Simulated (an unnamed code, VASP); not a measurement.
# Two plane-wave programs on La

```
La
1.0
     0.00000    3.69654    3.69654
     3.69654    0.00000    3.69654
     3.69654    3.69654    0.00000
La
2
Direct
  0.12500 0.12500 0.12500
  0.87500 0.87500 0.87500
```

Alike in both runs: task relaxation of cell and atoms; functional r2SCAN; k mesh 8 × 8 × 8; occupations fermi-dirac, width 0.1 eV; no spin polarisation.

|  | VASP | unnamed code |
| --- | --- | --- |
| version | VASP 6.6.1 | unnamed code |
| potentials or method | VASP PAW PBE potentials, release 64 (La), cutoff 550 eV | plane waves (500 eV) with PAW, scalar-relativistic |
| valence electrons in the cell | 22 | 22 |

|  | VASP | unnamed code | unnamed code less VASP |
| --- | --- | --- | --- |
| relaxed volume (Å³/atom) | 37.00 | 36.92 | -0.075 |
| relaxed cell length with the largest relative difference (Å) | 4.712 | 4.709 | -0.0032 |

VASP's potentials were made for PBE, not for r2SCAN.

Neither program's run includes spin-orbit coupling. Noted on VASP's run: the volume moved by over 15 %.

How long it took:

- unnamed code: 69 s of wall time on 1 thread of an Intel Xeon Platinum 8259CL (Skylake/Cascade Lake), started by `dft run input.yaml --threads 1 --pin off --max-ram 3584MiB --backend cpu --events-out ev --progress --plain --runs-dir out`.

Each time is that of a single run on a host shared with other jobs, which can slow it. The unnamed code's time covers its whole relaxation, of 6 steps. The unnamed code was a development build.
